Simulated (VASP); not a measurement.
# Ag (Fm-3m) in VASP: relaxation of cell and atoms with PBE

Aim: the relaxation of cell and atoms of Ag with PBE.

Everything below comes from runs of VASP 6.6.1. Logs are shortened: lines on timing, memory, paths and dates and some standing lists are left out, and cuts for length are marked.

## Step 1: The cell of the first run

It takes space group Fm-3m (No. 225, cubic). Conventional cell: a = 4.135 Å, b = 4.135 Å, c = 4.135 Å, α = 90.00°, β = 90.00°, γ = 90.00°. Within 3.9 Å of Ag (site symmetry m-3m) lie 12 Ag at 2.92 Å.

## Step 2: Relaxation of cell and atoms, PBE

The input, INCAR:

```
PREC = Accurate
ENCUT = 500
EDIFF = 1E-7
ISMEAR = 0
SIGMA = 0.1
LREAL = False
LASPH = True
NELM = 120
ALGO = Normal
ISIF = 3
LWAVE = False
LCHARG = False
GGA = PE
IBRION = 2
NSW = 100
EDIFFG = -0.002
GGA_COMPAT = False
NELMIN = 4
```

The input, KPOINTS:

```
Automatic mesh
0
Gamma
  14 14 14
```

The input, POSCAR:

```
Ag
1.0
    0.0000000000      2.0675000000      2.0675000000
    2.0675000000      0.0000000000      2.0675000000
    2.0675000000      2.0675000000      0.0000000000
Ag
1
Direct
    0.0000000000      0.0000000000      0.0000000000
```

Potentials or basis: VASP PAW PBE potentials, release 64 (Ag).

Command:

```
> cat potpaw_PBE.64/Ag/POTCAR > POTCAR
> mpirun -np 1 vasp_std > vasp.out
```

OUTCAR:

```text
PREC = Accurate
   ENCUT = 500
   EDIFF = 1E-7
   ISMEAR = 0
   LREAL = False
   LASPH = True
   NELM = 120
   ISIF = 3
   GGA = PE
   IBRION = 2
   NSW = 100
   EDIFFG = -0.002
   NELMIN = 4

 ion  position               nearest neighbor table
   1  0.000  0.000  0.000-

  LATTYP: Found a face centered cubic cell.
 ALAT       =     4.1350000000

  Lattice vectors:

 A1 = (   0.0000000000,   2.0675000000,   2.0675000000)
 A2 = (   2.0675000000,   0.0000000000,   2.0675000000)
 A3 = (   2.0675000000,   2.0675000000,   0.0000000000)

Analysis of symmetry for initial positions (statically):
=====================================================================
 Subroutine PRICEL returns:
 Original cell was already a primitive cell.

 Routine SETGRP: Setting up the symmetry group for a
 face centered cubic supercell.

 Subroutine GETGRP returns: Found 48 space group operations
 (whereof 48 operations were pure point group operations)
 out of a pool of 48 trial point group operations.

The static configuration has the point symmetry O_h .

Analysis of symmetry for dynamics (positions and initial velocities):
=====================================================================
 Subroutine PRICEL returns:
 Original cell was already a primitive cell.

 Routine SETGRP: Setting up the symmetry group for a
 face centered cubic supercell.

 Subroutine GETGRP returns: Found 48 space group operations
 (whereof 48 operations were pure point group operations)
 out of a pool of 48 trial point group operations.

The dynamic configuration has the point symmetry O_h .

 Subroutine INISYM returns: Found 48 space group operations
 (whereof 48 operations are pure point group operations),
 and found     1 'primitive' translations

----------------------------------------------------------------------------------------

                                     Primitive cell

  volume of cell :      17.6753

  direct lattice vectors                    reciprocal lattice vectors
     0.000000000  2.067500000  2.067500000    -0.241837969  0.241837969  0.241837969
     2.067500000  0.000000000  2.067500000     0.241837969 -0.241837969  0.241837969
     2.067500000  2.067500000  0.000000000     0.241837969  0.241837969 -0.241837969

  length of vectors
     2.923886540  2.923886540  2.923886540     0.418875649  0.418875649  0.418875649

  position of ions in fractional coordinates (direct lattice)
     0.000000000  0.000000000  0.000000000

  ion indices of the primitive-cell ions
   primitive index   ion index
                 1           1

----------------------------------------------------------------------------------------

 KPOINTS: Automatic mesh

Automatic generation of k-mesh.
 Grid dimensions read from file:
 generate k-points for:   14   14   14

 Generating k-lattice:

  Cartesian coordinates                     Fractional coordinates (reciprocal lattice)
    -0.017274141  0.017274141  0.017274141     0.071428571  0.000000000  0.000000000
     0.017274141 -0.017274141  0.017274141     0.000000000  0.071428571  0.000000000
     0.017274141  0.017274141 -0.017274141     0.000000000  0.000000000  0.071428571

  Length of vectors
     0.029919689  0.029919689  0.029919689

  Shift w.r.t. Gamma in fractional coordinates (k-lattice)
     0.000000000  0.000000000  0.000000000

 Subroutine IBZKPT returns following result:
 ===========================================

 Found    104 irreducible k-points:

 Following reciprocal coordinates:
            Coordinates               Weight
  0.000000  0.000000  0.000000      1.000000
  0.071429  0.000000  0.000000      8.000000
  0.142857  0.000000  0.000000      8.000000
  0.214286  0.000000  0.000000      8.000000
  0.285714  0.000000  0.000000      8.000000
  0.357143  0.000000  0.000000      8.000000
[... 16 lines left out ...]
  0.214286  0.142857  0.000000     24.000000
  0.285714  0.142857  0.000000     24.000000
 [... further k-points ...]
   k-points           NKPTS =    104   k-points in BZ     NKDIM =    104   number of bands    NBANDS=      9
   number of dos      NEDOS =    301   number of ions     NIONS =      1
   total plane-waves  NPLWV =  13824
   dimension x,y,z NGX =    24 NGY =   24 NGZ =   24
   dimension x,y,z NGXF=    48 NGYF=   48 NGZF=   48
   ions per type =               1
   NGX,Y,Z   is equivalent  to a cutoff of  13.65, 13.65, 13.65 a.u.
   NGXF,Y,Z  is equivalent  to a cutoff of  27.29, 27.29, 27.29 a.u.
 SYSTEM =  unknown system
   PREC   = accura    normal or accurate (medium, high low for compatibility)
   ISTART =      0    job   : 0-new  1-cont  2-samecut
   ICHARG =      2    charge: 1-file 2-atom 10-const
   ISPIN  =      1    spin polarized calculation?
   LNONCOLLINEAR =      F non collinear calculations
   LSORBIT =      F    spin-orbit coupling
   LASPH  =      T    aspherical Exc in radial PAW
   ENCUT  =  500.0 eV  36.75 Ry    6.06 a.u.   5.33  5.33  5.33*2*pi/ulx,y,z
   NELM   =    120;   NELMIN=  4; NELMDL= -5     # of ELM steps
   EDIFF  = 0.1E-06   stopping-criterion for ELM
   LREAL  =      F    real-space projection
   EDIFFG = -.2E-02   stopping-criterion for IOM
   NSW    =    100    number of steps for IOM
   IBRION =      2    ionic relax: 0-MD 1-quasi-New 2-CG
   NFREE  =      1    steps in history (QN), initial steepest desc. (CG)
   ISIF   =      3    stress and relaxation
   ISYM   =      2    0-nonsym 1-usesym 2-fastsym
   POTIM  = 0.5000    time-step for ionic-motion
   TEBEG  =    0.0;   TEEND  =   0.0 temperature during run
   PSTRESS=    0.0 pullay stress
   NELECT =      11.0000    total number of electrons
   NUPDOWN=      -1.0000    fix difference up-down
   EMIN   =  10.00;   EMAX   =-10.00  energy-range for DOS
   EFERMI =   0.00;   METHOD = LEGACY
   ISMEAR =     0;   SIGMA  =   0.10  broadening in eV -4-tet -1-fermi 0-gaus
   EFERMI_NEDOS =   21; number of points for ismear=-14 and -15
   IALGO  =     38    algorithm
   IMIX   =      4    mixing-type and parameters
     AMIX     =   0.40;   BMIX     =  1.00
     AMIX_MAG =   1.60;   BMIX_MAG =  1.00
  volume/ion in A,a.u.               =      17.68       119.28
  Fermi-wavevector in a.u.,A,eV,Ry     =   1.397709  2.641288 26.580226  1.953591
  Thomas-Fermi vector in A             =   2.520939
   LORBIT       =      0    0 simple, 1 ext, 2 COOP (PROOUT), +10 PAW based schemes
   GGA     = PE    functional components
   LHFCALC =     F    Hartree Fock is set to
   AEXX    =    0.0000 exact exchange contribution
   IVDW    =     0    specifies the selected vdW correction
   LEPSILON=     F    determine dielectric tensor
   LRPA    =     F    only Hartree local field effects (RPA)
 conjugate gradient relaxation of ions
 non-spin polarized calculation
 Gauss-broadening in eV      SIGMA  =   0.10
  energy-cutoff  :      500.00
  volume of cell :       17.68
 maximum number of plane-waves:       464
 NGX is ok and might be reduce to    24

--------------------------------------- Ionic step        1  -------------------------------------------

 number of electron      10.9999999 magnetization

 Free energy of the ion-electron system (eV)
  ---------------------------------------------------
  ext. energy  EPLUGINS =         0.00000000
  ---------------------------------------------------
  free energy    TOTEN  =        -2.71753652 eV

  energy without entropy =       -2.71582499  energy(sigma->0) =       -2.71668075

------------------------ aborting loop because EDIFF is reached ----------------------------------------

  FORCE on cell =-STRESS in cart. coord.  units (eV):
  Direction    XX          YY          ZZ          XY          YZ          ZX
  --------------------------------------------------------------------------------------
  -------------------------------------------------------------------------------------
  Total        0.0879178      0.0879178      0.0879178      0.0000000     -0.0000000      0.0000000
  in kB        7.9693086      7.9693086      7.9693086      0.0000000     -0.0000000      0.0000000
  external PRESSURE =       7.9693086 kB  Pullay stress =       0.0000000 kB

 VOLUME and BASIS-vectors are now :
 -----------------------------------------------------------------------------
  energy-cutoff  :      500.00
  volume of cell :       17.68
      direct lattice vectors                 reciprocal lattice vectors
     0.000000000  2.067500000  2.067500000    -0.241837969  0.241837969  0.241837969
     2.067500000  0.000000000  2.067500000     0.241837969 -0.241837969  0.241837969
     2.067500000  2.067500000  0.000000000     0.241837969  0.241837969 -0.241837969
[... 36 lines left out ...]
 POSITION                                       TOTAL-FORCE (eV/Angst)
 -----------------------------------------------------------------------------------
      0.00000      0.00000      0.00000        -0.000000     -0.000000     -0.000000
 -----------------------------------------------------------------------------------
    total drift:                                0.000000      0.000000      0.000000

  FREE ENERGIE OF THE ION-ELECTRON SYSTEM (eV)
  ---------------------------------------------------
  free  energy   TOTEN  =        -2.7178369264 eV

  energy  without entropy=       -2.7161021628  energy(sigma->0) =       -2.71696954

--------------------------------------- Ionic step        3  -------------------------------------------

 number of electron      11.0000000 magnetization

 Free energy of the ion-electron system (eV)
  ---------------------------------------------------
  ext. energy  EPLUGINS =         0.00000000
  ---------------------------------------------------
  free energy    TOTEN  =        -2.71791482 eV

  energy without entropy =       -2.71618265  energy(sigma->0) =       -2.71704873

 E-fermi :   7.7682     XC(G=0): -11.9449

 val. band max:        7.5596568913   @ k =   0.4286   0.3571   0.0000
 cond. band min:       7.7975897891   @ k =   0.5000   0.2143   0.0714
 fundamental gap:      0.2379328978
 Fermi energy:         7.7682238521

 k-point     1 :       0.0000    0.0000    0.0000
  band No.  band energies     occupation
      1       0.3792      2.00000
      2       3.1754      2.00000
      3       3.1754      2.00000
      4       3.1754      2.00000
      5       4.1302      2.00000
      6       4.1302      2.00000
      7      23.7453      0.00000
      8      27.0590      0.00000
      9      27.0590      0.00000

 k-point     2 :       0.0714    0.0000    0.0000
  band No.  band energies     occupation
      1       0.5326      2.00000
      2       3.1428      2.00000
      3       3.2160      2.00000
      4       3.2160      2.00000
      5       4.1154      2.00000
      6       4.1154      2.00000
      7      23.7297      0.00000
      8      25.8030      0.00000
      9      27.0988      0.00000
[... 253 lines left out ...]
 k-point    24 :       0.2857    0.1429    0.0000
  band No.  band energies     occupation
      1       2.0382      2.00000
      2       2.8020      2.00000
      3       3.3941      2.00000
      4       3.6338      2.00000
      5       4.4531      2.00000
      6       4.4871      2.00000
      7      19.4677      0.00000
      8      23.5071      0.00000
      9      23.8923      0.00000

 [... further k-points ...]

------------------------ aborting loop because EDIFF is reached ----------------------------------------

  FORCE on cell =-STRESS in cart. coord.  units (eV):
  Direction    XX          YY          ZZ          XY          YZ          ZX
  --------------------------------------------------------------------------------------
  -------------------------------------------------------------------------------------
  Total       -0.0018893     -0.0018893     -0.0018893      0.0000000      0.0000000     -0.0000000
  in kB       -0.1697715     -0.1697715     -0.1697715      0.0000000      0.0000000     -0.0000000
  external PRESSURE =      -0.1697715 kB  Pullay stress =       0.0000000 kB

 VOLUME and BASIS-vectors are now :
 -----------------------------------------------------------------------------
  energy-cutoff  :      500.00
  volume of cell :       17.83
      direct lattice vectors                 reciprocal lattice vectors
     0.000000000  2.073499192  2.073499192    -0.241138266  0.241138266  0.241138266
     2.073499192 -0.000000000  2.073499192     0.241138266 -0.241138266  0.241138266
     2.073499192  2.073499192  0.000000000     0.241138266  0.241138266 -0.241138266

 POSITION                                       TOTAL-FORCE (eV/Angst)
 -----------------------------------------------------------------------------------
      0.00000      0.00000      0.00000        -0.000000     -0.000000     -0.000000
 -----------------------------------------------------------------------------------
    total drift:                               -0.000000      0.000000     -0.000000

  FREE ENERGIE OF THE ION-ELECTRON SYSTEM (eV)
  ---------------------------------------------------
  free  energy   TOTEN  =        -2.7179148155 eV

  energy  without entropy=       -2.7161826501  energy(sigma->0) =       -2.71704873

 reached required accuracy - stopping structural energy minimisation
```

Wall time 20 s (1 thread of Intel Xeon 8481C, shared host); peak memory 0.16 GiB.

What came out:

- Free energy: -2.7179 eV
- Relaxed volume: 17.83 Å³/atom
- Relaxed cell: a = 2.932 Å, b = 2.932 Å, c = 2.932 Å, α = 60.00°, β = 60.00°, γ = 60.00°
- Space group after relaxing (to 0.1 Å): Fm-3m (No. 225)
- Energy gained by relaxing: 0.4 meV/atom
- Ionic steps: 3
- Pressure after relaxing: 0.0 GPa
- Band gap on the k mesh: zero (an odd number of electrons rules out a gap without spin polarisation)

The path:
```tsv
step	energy change (eV)	largest force (eV/Å)	pressure (GPa)	volume (Å³)
1	0.0000	0.0000	0.80	17.68
2	-0.0003	0.0000	-0.35	17.90
3	-0.0004	0.0000	-0.02	17.83
```

Final structure:
```
Ag
1.0
     0.00000    2.07350    2.07350
     2.07350    0.00000    2.07350
     2.07350    2.07350    0.00000
Ag
1
Cartesian
  0.0000 0.0000 0.0000
```

PBE usually gives volumes a little too large and moduli too small. Zero-point motion and thermal expansion aren't in these numbers.

The gap in the log of VASP goes by the Fermi energy; the results here count the filled bands.